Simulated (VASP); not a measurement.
Write the native input for VASP 6.6.1 that does the following.

| Property | Result |
| --- | --- |
| Task | single point |
| Functional | PBEsol |
| Potentials or basis | VASP PAW PBE potentials, release 64 (Hg, F) |
| Cutoff | 520 eV |
| k mesh | 12 × 12 × 12 |
| Occupations | gaussian, width 0.1 eV |
| Spin | collinear spin |
| Starting moments | [0.0, 0.0, 0.0, -1.0] μB |
| Dipole correction | no |
| Further INCAR settings | ALGO = Normal; EDIFF = 1e-06; NBANDS = 28 |

The structure of HgF3 lies in POSCAR:

```
HgF3
1.0
    0.0000000000      2.8631710000      2.8631710000
    2.8631710000      0.0000000000      2.8631710000
    2.8631710000      2.8631710000      0.0000000000
Hg F
1 3
Direct
    0.0000000000      0.0000000000      0.0000000000
    0.2500000000      0.2500000000      0.2500000000
    0.7500000000      0.7500000000      0.7500000000
    0.5000000000      0.5000000000      0.5000000000
```

These files were run (other wordings do the same):

INCAR

```
SYSTEM = HgF3
  PREC = Accurate
  ENCUT = 520
  EDIFF = 1E-6
  ISMEAR = 0
  SIGMA = 0.1
  LREAL = .FALSE.
  LASPH = .TRUE.
  NELM = 150
  ALGO = Normal
  ISIF = 2
  LWAVE = .FALSE.
  LCHARG = .FALSE.
  ISPIN = 2
  MAGMOM = 0 0 0 -1
  LORBIT = 11
  GGA = PS
  NBANDS = 28
```

KPOINTS

```
Automatic mesh
0
G
  12 12 12
  0 0 0
```

Potentials or basis: VASP PAW PBE potentials, release 64 (Hg, F).

Run with:

```console
$ cat potpaw_PBE.64/Hg/POTCAR potpaw_PBE.64/F/POTCAR > POTCAR
$ mpirun -np 1 vasp_std > vasp.out
```

It gave:

```json
{
  "Pressure": "-4.3 GPa",
  "Band gap on the k mesh": "zero (filled and empty bands overlap)",
  "Net moment": "1.00 μB per cell",
  "Site moments": "Hg +0.05; F +0.21, +0.48 (each value once) μB",
  "Valence electrons inside the program's atomic spheres": "Hg 10.04; F 5.96, 5.91 (each value once)"
}
```

Caveat: the cell stands under tension; the PAW data sets were made with another functional, which shifts forces and pressure a little; spin-orbit coupling is left out, which moves the levels of the heavy elements.

It took 2.9 min on 1 thread of Intel(R) Xeon(R) Platinum 8259CL CPU @ 2.50GHz (Skylake/Cascade Lake) (shared host), peak memory 0.28 GiB.
